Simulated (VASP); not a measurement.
# NbFe2N3 (Amm2) in VASP: further runs

The runs below take NbFe2N3 through single point, relaxation of cell and atoms, with PBE.

All numbers are computed with VASP 6.6.1; they aren't measurements. Logs are shortened: lines on timing, memory, paths and dates and some standing lists are left out, and cuts for length are marked.

## Step 1: The cell of the first run

Symmetry: Amm2, No. 38, orthorhombic system. The conventional cell has a = 2.857 Å, b = 8.186 Å, c = 6.842 Å, α = 90.00°, β = 90.00°, γ = 90.00°. Within 2.9 Å of Nb (site symmetry mm2) lie 6 N at 2.16 to 2.23 Å and 4 Fe at 2.76 Å and 2 Nb at 2.86 Å. Within 2.3 Å of Fe (site symmetry m) lie 3 N at 1.72 to 1.88 Å. N (site symmetry mm2) has 2 Fe at 1.72 Å and 2 Nb at 2.23 Å within 2.3 Å. N (site symmetry m) has 2 Fe at 1.73 to 1.88 Å and 2 Nb at 2.16 Å within 2.3 Å.

## Step 2: Single point, PBE

Contents of INCAR:

```
ALGO = Normal
EDIFF = 1E-7
ENCUT = 520
GGA = PE
ISIF = 2
ISMEAR = 0
LASPH = True
LCHARG = False
LREAL = False
LWAVE = False
NBANDS = 31
NELM = 80
PREC = Accurate
SIGMA = 0.1
```

Contents of KPOINTS:

```
k-points
0
Gamma
  6 4 4
```

Contents of POSCAR:

```
NbFe2N3
1.0
    2.8570425319      0.0000000000      0.0000000000
    0.0000000000      4.0929552555      3.4209108376
    0.0000000000     -4.0929552555      3.4209108376
Nb Fe N
1 2 3
Direct
    0.5000000000      0.2245183601      0.2245183601
    0.0000000000      0.2521402194      0.6710895135
    0.0000000000      0.6710895135      0.2521402194
    0.0000000000      0.4753927257      0.4753927257
    0.0000000000      0.3828508263      0.9929775605
    0.0000000000      0.9929775605      0.3828508263
```

Potentials or basis: VASP PAW PBE potentials, release 64 (Nb_sv, Fe, N).

Run with:

```console
$ cat potpaw_PBE.64/Nb_sv/POTCAR potpaw_PBE.64/Fe/POTCAR potpaw_PBE.64/N/POTCAR > POTCAR
$ mpirun -np 1 vasp_std > vasp.out
```

OUTCAR:

```text
EDIFF = 1E-7
   ENCUT = 520
   GGA = PE
   ISIF = 2
   ISMEAR = 0
   LASPH = True
   LREAL = False
   NELM = 80
   PREC = Accurate

 ion  position               nearest neighbor table
   1  0.500  0.225  0.225-   5 2.16   6 2.16   5 2.16   6 2.16   4 2.23   4 2.23   3 2.76   3 2.76
                             2 2.76   2 2.76
   2  0.000  0.252  0.671-   4 1.72   5 1.73   6 1.88   1 2.76   1 2.76
   3  0.000  0.671  0.252-   4 1.72   6 1.73   5 1.88   1 2.76   1 2.76
   4  0.000  0.475  0.475-   2 1.72   3 1.72   1 2.23   1 2.23
   5  0.000  0.383  0.993-   2 1.73   3 1.88   1 2.16   1 2.16
   6  0.000  0.993  0.383-   3 1.73   2 1.88   1 2.16   1 2.16

  LATTYP: Found a base centered orthorhombic cell.
 ALAT       =     6.8418216752
 B/A-ratio  =     1.1964518954
 C/A-ratio  =     0.4175850625

  Lattice vectors:

 A1 = (   0.0000000000,   4.0929552555,   3.4209108376)
 A2 = (   0.0000000000,  -4.0929552555,   3.4209108376)
 A3 = (   2.8570425319,   0.0000000000,   0.0000000000)

Analysis of symmetry for initial positions (statically):
=====================================================================
 Subroutine PRICEL returns:
 Original cell was already a primitive cell.

 Routine SETGRP: Setting up the symmetry group for a
 base centered orthorhombic supercell.

 Subroutine GETGRP returns: Found  4 space group operations
 (whereof  4 operations were pure point group operations)
 out of a pool of  8 trial point group operations.

The static configuration has the point symmetry C_2v.

Analysis of symmetry for dynamics (positions and initial velocities):
=====================================================================
 Subroutine PRICEL returns:
 Original cell was already a primitive cell.

 Routine SETGRP: Setting up the symmetry group for a
 base centered orthorhombic supercell.

 Subroutine GETGRP returns: Found  4 space group operations
 (whereof  4 operations were pure point group operations)
 out of a pool of  8 trial point group operations.

The dynamic configuration has the point symmetry C_2v.

 Subroutine INISYM returns: Found  4 space group operations
 (whereof  4 operations are pure point group operations),
 and found     1 'primitive' translations

----------------------------------------------------------------------------------------

                                     Primitive cell

  volume of cell :      80.0065

  direct lattice vectors                    reciprocal lattice vectors
     2.857042532  0.000000000  0.000000000     0.350012290  0.000000000  0.000000000
     0.000000000  4.092955255  3.420910838     0.000000000  0.122161120  0.146159904
     0.000000000 -4.092955255  3.420910838     0.000000000 -0.122161120  0.146159904

  length of vectors
     2.857042532  5.334314734  5.334314734     0.350012290  0.190488994  0.190488994

  position of ions in fractional coordinates (direct lattice)
     0.500000000  0.224518360  0.224518360
     0.000000000  0.252140219  0.671089514
     0.000000000  0.671089514  0.252140219
     0.000000000  0.475392726  0.475392726
     0.000000000  0.382850826  0.992977561
     0.000000000  0.992977561  0.382850826

  ion indices of the primitive-cell ions
   primitive index   ion index
                 1           1
                 2           2
                 3           3
                 4           4
                 5           5
                 6           6

----------------------------------------------------------------------------------------

 KPOINTS: k-points

Automatic generation of k-mesh.
 Grid dimensions read from file:
 generate k-points for:    6    4    4

 Generating k-lattice:

  Cartesian coordinates                     Fractional coordinates (reciprocal lattice)
     0.058335382  0.000000000  0.000000000     0.166666667  0.000000000  0.000000000
     0.000000000  0.030540280  0.036539976     0.000000000  0.250000000  0.000000000
     0.000000000 -0.030540280  0.036539976     0.000000000  0.000000000  0.250000000

  Length of vectors
     0.058335382  0.047622249  0.047622249

  Shift w.r.t. Gamma in fractional coordinates (k-lattice)
     0.000000000  0.000000000  0.000000000

 Subroutine IBZKPT returns following result:
 ===========================================

 Found     28 irreducible k-points:

 Following reciprocal coordinates:
            Coordinates               Weight
  0.000000  0.000000  0.000000      1.000000
  0.166667  0.000000  0.000000      2.000000
  0.333333  0.000000  0.000000      2.000000
  0.500000  0.000000  0.000000      1.000000
  0.000000  0.250000  0.000000      4.000000
  0.166667  0.250000  0.000000      8.000000
[... 16 lines left out ...]
  0.333333 -0.250000  0.250000      4.000000
  0.500000 -0.250000  0.250000      2.000000
 [... further k-points ...]
   k-points           NKPTS =     28   k-points in BZ     NKDIM =     28   number of bands    NBANDS=     31
   number of dos      NEDOS =    301   number of ions     NIONS =      6
   total plane-waves  NPLWV =  38400
   dimension x,y,z NGX =    24 NGY =   40 NGZ =   40
   dimension x,y,z NGXF=    48 NGYF=   80 NGZF=   80
   ions per type =               1   2   3
   NGX,Y,Z   is equivalent  to a cutoff of  13.97, 12.47, 12.47 a.u.
   NGXF,Y,Z  is equivalent  to a cutoff of  27.93, 24.93, 24.93 a.u.
 SYSTEM =  unknown system
   PREC   = accura    normal or accurate (medium, high low for compatibility)
   ISTART =      0    job   : 0-new  1-cont  2-samecut
   ICHARG =      2    charge: 1-file 2-atom 10-const
   ISPIN  =      1    spin polarized calculation?
   LNONCOLLINEAR =      F non collinear calculations
   LSORBIT =      F    spin-orbit coupling
   LASPH  =      T    aspherical Exc in radial PAW
   ENCUT  =  520.0 eV  38.22 Ry    6.18 a.u.   5.31  9.92  9.92*2*pi/ulx,y,z
   NELM   =     80;   NELMIN=  2; NELMDL= -5     # of ELM steps
   EDIFF  = 0.1E-06   stopping-criterion for ELM
   LREAL  =      F    real-space projection
   EDIFFG = 0.1E-05   stopping-criterion for IOM
   NSW    =      0    number of steps for IOM
   IBRION =     -1    ionic relax: 0-MD 1-quasi-New 2-CG
   NFREE  =      0    steps in history (QN), initial steepest desc. (CG)
   ISIF   =      2    stress and relaxation
   ISYM   =      2    0-nonsym 1-usesym 2-fastsym
   POTIM  = 0.5000    time-step for ionic-motion
   TEBEG  =    0.0;   TEEND  =   0.0 temperature during run
   PSTRESS=    0.0 pullay stress
   NELECT =      44.0000    total number of electrons
   NUPDOWN=      -1.0000    fix difference up-down
   EMIN   =  10.00;   EMAX   =-10.00  energy-range for DOS
   EFERMI =   0.00;   METHOD = LEGACY
   ISMEAR =     0;   SIGMA  =   0.10  broadening in eV -4-tet -1-fermi 0-gaus
   EFERMI_NEDOS =   21; number of points for ismear=-14 and -15
   IALGO  =     38    algorithm
   IMIX   =      4    mixing-type and parameters
     AMIX     =   0.40;   BMIX     =  1.00
     AMIX_MAG =   1.60;   BMIX_MAG =  1.00
  volume/ion in A,a.u.               =      13.33        89.99
  Fermi-wavevector in a.u.,A,eV,Ry     =   1.341273  2.534639 24.477068  1.799014
  Thomas-Fermi vector in A             =   2.469520
   LORBIT       =      0    0 simple, 1 ext, 2 COOP (PROOUT), +10 PAW based schemes
   GGA     = PE    functional components
   LHFCALC =     F    Hartree Fock is set to
   AEXX    =    0.0000 exact exchange contribution
   IVDW    =     0    specifies the selected vdW correction
   LEPSILON=     F    determine dielectric tensor
   LRPA    =     F    only Hartree local field effects (RPA)
 non-spin polarized calculation
 Gauss-broadening in eV      SIGMA  =   0.10
  energy-cutoff  :      520.00
  volume of cell :       80.01
 maximum number of plane-waves:      2177
 NGX is ok and might be reduce to    24
   NGX = 11   NGY = 19   NGZ = 19

 number of electron      44.0000003 magnetization

 Free energy of the ion-electron system (eV)
  ---------------------------------------------------
  ext. energy  EPLUGINS =         0.00000000
  ---------------------------------------------------
  free energy    TOTEN  =       -51.55620261 eV

  energy without entropy =      -51.52498452  energy(sigma->0) =      -51.54059357

 E-fermi :   4.7680     XC(G=0): -10.6157

 val. band max:        4.7489887638   @ k =   0.0000   0.5000   0.0000
 cond. band min:       4.7867860669   @ k =   0.3333  -0.2500   0.2500
 fundamental gap:      0.0377973030
 Fermi energy:         4.7680022400

 k-point     1 :       0.0000    0.0000    0.0000
  band No.  band energies     occupation
      1     -50.5893      2.00000
      2     -26.7709      2.00000
      3     -26.6841      2.00000
      4     -26.3169      2.00000
      5     -11.5543      2.00000
      6     -10.0026      2.00000
[... 23 lines left out ...]
     30       8.6082      0.00000
     31       9.3827      0.00000

 k-point     2 :       0.1667    0.0000    0.0000
  band No.  band energies     occupation
      1     -50.5600      2.00000
      2     -26.7352      2.00000
      3     -26.6327      2.00000
      4     -26.6081      2.00000
      5     -11.2428      2.00000
      6      -9.8967      2.00000
[... 23 lines left out ...]
     30       8.4208      0.00000
     31       9.8626      0.00000

 k-point     3 :       0.3333    0.0000    0.0000
  band No.  band energies     occupation
      1     -50.5007      2.00000
      2     -27.1645      2.00000
      3     -26.6532      2.00000
      4     -26.5277      2.00000
      5     -10.6585      2.00000
      6      -9.6216      2.00000
[... 23 lines left out ...]
     30       8.7867      0.00000
     31      10.5098      0.00000

 k-point     4 :       0.5000    0.0000    0.0000
  band No.  band energies     occupation
      1     -50.4708      2.00000
      2     -27.4251      2.00000
      3     -26.6142      2.00000
      4     -26.4741      2.00000
      5     -10.4039      2.00000
      6      -9.7238      2.00000
[... 635 lines left out ...]
     30       8.4133      0.00000
     31       9.7656      0.00000

 k-point    23 :       0.3333   -0.2500    0.2500
  band No.  band energies     occupation
      1     -50.5007      2.00000
      2     -27.1627      2.00000
      3     -26.6535      2.00000
      4     -26.5283      2.00000
      5     -10.6019      2.00000
      6      -9.9738      2.00000
[... 23 lines left out ...]
     30       8.6456      0.00000
     31      10.0752      0.00000

 k-point    24 :       0.5000   -0.2500    0.2500
  band No.  band energies     occupation
      1     -50.4708      2.00000
      2     -27.4227      2.00000
      3     -26.6139      2.00000
      4     -26.4736      2.00000
      5     -10.4669      2.00000
      6     -10.0181      2.00000
[... 23 lines left out ...]
     30       9.1587      0.00000
     31      11.0568      0.00000

 [... further k-points ...]
[... 5 lines left out ...]
  --------------------------------------------------------------------------------------
  -------------------------------------------------------------------------------------
  Total       -0.1239203      0.8054195      0.8011899      0.0000000      0.0000000      0.0000000
  in kB       -2.4815764     16.1289927     16.0442932      0.0000000      0.0000000      0.0000000
  external PRESSURE =       9.8972365 kB  Pullay stress =       0.0000000 kB

 VOLUME and BASIS-vectors are now :
 -----------------------------------------------------------------------------
  energy-cutoff  :      520.00
  volume of cell :       80.01
      direct lattice vectors                 reciprocal lattice vectors
     2.857042532  0.000000000  0.000000000     0.350012290  0.000000000  0.000000000
     0.000000000  4.092955255  3.420910838     0.000000000  0.122161120  0.146159904
     0.000000000 -4.092955255  3.420910838     0.000000000 -0.122161120  0.146159904

 POSITION                                       TOTAL-FORCE (eV/Angst)
 -----------------------------------------------------------------------------------
      1.42852      0.00000      1.53611         0.000000      0.000000      0.014585
      0.00000     -1.71474      3.15829         0.000000     -0.193798     -0.087240
      0.00000      1.71474      3.15829         0.000000      0.193798     -0.087240
      0.00000      0.00000      3.25255         0.000000      0.000000      0.023063
      0.00000     -2.49722      4.70659         0.000000     -0.122399      0.068416
      0.00000      2.49722      4.70659         0.000000      0.122399      0.068416
 -----------------------------------------------------------------------------------
    total drift:                                0.000000      0.000000      0.000203

  FREE ENERGIE OF THE ION-ELECTRON SYSTEM (eV)
  ---------------------------------------------------
  free  energy   TOTEN  =       -51.5562026097 eV

  energy  without entropy=      -51.5249845238  energy(sigma->0) =      -51.54059357
```

Run time: 33 s. Hardware: 1 thread of Intel Xeon 6975P-C (Granite Rapids), shared host; peak memory 0.22 GiB.

Results:

```yaml
Free_energy: -51.5562 eV
Pressure: 1.0 GPa
Largest_force: 0.213 eV/Å
Band_gap_on_the_k_mesh: zero (band 22 reaches 5.09 eV, above the bottom of band 23 at 4.42 eV)
```

Forces on the atoms (eV/Å):
```
Nb   0.000  0.000  0.015
Fe   0.000 -0.194 -0.087
Fe   0.000  0.194 -0.087
N    0.000  0.000  0.023
N    0.000 -0.122  0.068
N    0.000  0.122  0.068
```

Stress tensor (GPa, compression positive):
```
-0.25  0.00  0.00
 0.00  1.61  0.00
 0.00  0.00  1.60
```

Levels at points of the mesh, in eV from the Fermi level:
```
           k point  band 20  band 21  band 22  band 23  band 24  band 25
(0.00, 0.00, 0.00)    -0.75    -0.67    -0.65    -0.35     0.53     0.85
(0.50, 0.00, 0.00)    -0.99    -0.44     0.22     0.90     1.29     1.66
(0.00, 0.50, 0.00)    -0.97    -0.65    -0.17    -0.02     0.74     0.75
(0.50, 0.50, 0.00)    -0.20     0.02     0.06     0.73     1.09     1.44
(0.00, 0.50, 0.50)    -1.43    -1.17    -0.44    -0.32     0.34     1.73
(0.50, 0.50, 0.50)    -0.43    -0.30     0.32     0.63     0.96     1.64
```

Caveat: the k points lie up to 0.37 Å⁻¹ apart; the run has no spin polarisation. Spin polarisation is off, so any magnetic state and its effect on volume and gap are missing.

(Part 1 of 2 ends here.)
